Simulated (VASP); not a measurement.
A run of VASP 6.6.1 is set up as follows.

Contents of INCAR:

```
PREC     = Accurate       # precision mode
ENCUT    = 420            # plane-wave cutoff, eV
EDIFF    = 1E-6           # SCF threshold, eV
ISMEAR   = 0              # smearing method
SIGMA    = 0.04           # smearing width, eV
LREAL    = False          # projectors in reciprocal space
LASPH    = True           # aspherical terms in the spheres
NELM     = 120            # most SCF steps
ALGO     = Normal         # electronic algorithm
ISIF     = 2              # what is computed and relaxed
LWAVE    = False          # write WAVECAR
LCHARG   = False          # write CHGCAR
LDIPOL   = True         
IDIPOL   = 3            
DIPOL    = 0.5 0.5 0.514
GGA      = PE             # functional
IVDW     = 12             # dispersion correction
NBANDS   = 24             # bands
GGA_COMPAT= False        
NELMDL   = -8
```

File KPOINTS:

```
regular mesh
0
Gamma
  12 12 1
```

File POSCAR:

```
TaBAsS2
1.0
    3.3434424891      0.0000000000      0.0000000000
   -1.6717212445      2.8955061317      0.0000000000
    0.0000000000      0.0000000000     21.3200000000
S Ta B As
2 1 1 1
Direct
    0.6666666667      0.3333333333      0.3523835314
    0.6666666667      0.3333333333      0.4983623370
    0.3333333333      0.6666666667      0.4254231737
    0.0000000000      0.0000000000      0.6484598217
    0.3333333333      0.6666666667      0.6466656952
```

Potentials or basis: VASP PAW PBE potentials, release 64 (S, Ta_pv, B, As).

Command:

```console
$ cat potpaw_PBE.64/S/POTCAR potpaw_PBE.64/Ta_pv/POTCAR potpaw_PBE.64/B/POTCAR potpaw_PBE.64/As/POTCAR > POTCAR
$ mpirun -np 1 vasp_std > vasp.out
```

**Question.** Predict the dispersion energy per atom.

**Answer.** -0.283 eV.

**Question.** What does it give for the band gap on the k mesh?

**Answer.** Zero (an odd number of electrons rules out a gap without spin polarisation).

**Question.** Estimate the largest force.

**Answer.** 0.008 eV/Å.

Forces in eV/Å, atoms in the order of the input:
```
S    0.000  0.000 -0.008
S    0.000  0.000  0.006
Ta   0.000  0.000  0.001
B    0.000  0.000  0.003
As   0.000  0.000 -0.002
```

Caveat: spin-orbit coupling is left out, which moves the levels of the heavy elements; an odd number of electrons without spin polarisation forces a metal; a magnetic or distorted state may lie lower.

Run time: the PBE+D3(BJ) single point behind this (5 atoms in its input) took 2.4 min on one MPI rank of Intel Xeon 8481C. The host was shared, so the time is rough.
